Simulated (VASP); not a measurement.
**Mg: single point with PBEsol**

Mg:

```
Mg
1.0
     3.18877    0.00000    0.00000
    -1.59439    2.76156    0.00000
     0.00000    0.00000    5.11371
Mg
2
Direct
  0.33333 0.66667 0.25000
  0.66667 0.33333 0.75000
```

```
Program             : VASP 6.6.1
Task                : single point
Functional          : PBEsol
Potentials or basis : VASP PAW PBE potentials, release 64 (Mg)
Cutoff              : 520 eV
k mesh              : 15 × 15 × 8
Occupations         : fermi-dirac, width 0.1 eV
Spin                : no spin polarisation
```

The pressure is 0.0 GPa. The band gap on the k mesh is zero (bands 2 and 3 overlap by 2.02 eV).

Levels at points of the mesh, in eV from the Fermi level:
```tsv
k point	band 1	band 2	band 3	band 4	band 5	band 6
(0.00, 0.00, 0.00)	-7.01	-1.65	-1.12	10.91	10.91	11.04
(0.00, 0.00, 0.50)	-5.58	-5.58	5.28	5.28	11.67	11.67
```

Run time: 15 s on 1 thread of Intel Xeon 8481C (shared host), peak memory 0.19 GiB.

Caveat: the PAW data sets were made with another functional, which shifts forces and pressure a little.
